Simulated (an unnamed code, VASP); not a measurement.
## Two plane-wave programs on SnO

INCAR

```
ALGO = Normal
EDIFF = 1E-6
ENCUT = 1340
GGA = PS
GGA_COMPAT = False
ISIF = 2
ISMEAR = 0
IVDW = 12
LASPH = True
LCHARG = False
LREAL = False
LWAVE = False
NBANDS = 28
NELM = 120
PREC = Accurate
SIGMA = 0.02
```

KPOINTS

```
k-points
0
Gamma
  8 6 6
```

POSCAR

```
SnO
1.0
    3.3550050000      0.0000000000      0.0000000000
    0.0000000000      5.6741040000      0.0000000000
    0.0000000000      0.0000000000      4.2219700000
Sn O
2 2
Direct
    0.0000000000      0.2319090000      0.5131440000
    0.5000000000      0.7680910000      0.0131440000
    0.0000000000      0.8912500000      0.7368570000
    0.5000000000      0.1087500000      0.2368570000
```

Input for the unnamed code:

```yaml
crystal:
  lattice:
    - [3.355005, 0.0, 0.0]
    - [0.0, 5.674104, 0.0]
    - [0.0, 0.0, 4.22197]
  atoms:
    - { symbol: Sn, position: [0.0, 0.231909, 0.513144] }
    - { symbol: Sn, position: [0.5, 0.768091, 0.013144] }
    - { symbol: O, position: [0.0, 0.89125, 0.736857] }
    - { symbol: O, position: [0.5, 0.10875, 0.236857] }
basis:
  ecutwfc: 420
kpoints:
  mp_grid: { grid: [8, 6, 6] }
hamiltonian:
  xc: pbesol
  dispersion: d3bj
scf:
  occupations: { method: gaussian, width: 0.02 }
output:
  forces: true
  stress: true
  eigenvalues: true
  populations: true
```

Alike in both runs: task single point; functional PBEsol; dispersion D3(BJ); k mesh 8 × 6 × 6; occupations gaussian, width 0.02 eV; no spin polarisation.

```csv
,VASP,unnamed code
version,VASP 6.6.1,unnamed code
potentials or method,"VASP PAW PBE potentials, release 64 (Sn_d, O_h)","scalar-relativistic, plane waves, PAW"
plane-wave cutoff (eV),1340,420
valence electrons in the cell,40,40
```

```tsv
	VASP	unnamed code	unnamed code less VASP
gap on the k mesh at the Fermi level (eV)	1.33	1.34	+0.008
least direct gap on the mesh (eV)	1.97	1.98	+0.009
pressure (GPa)	-4.4	-4.6	-0.16
traceless stress, the component that is largest in VASP (GPa)	-0.69	-0.70	-0.011
rms of the force components (eV/Å)	0.157	0.186	+0.0283
```

VASP's potentials were made for PBE, not for PBEsol. Atom by atom the forces differ by 0.030 eV/Å (rms over components).

Cost of the runs:

- unnamed code: 17 s of wall time on 1 thread of an Arm Neoverse V1, started by `dft run input.yaml --threads 1 --pin off --max-ram 2560MiB --backend cpu --events-out ev --progress --plain --runs-dir out`.

Each run was timed once on a host shared with other jobs, which can slow it. A time includes anything else that the run computed. The unnamed code was a development build.
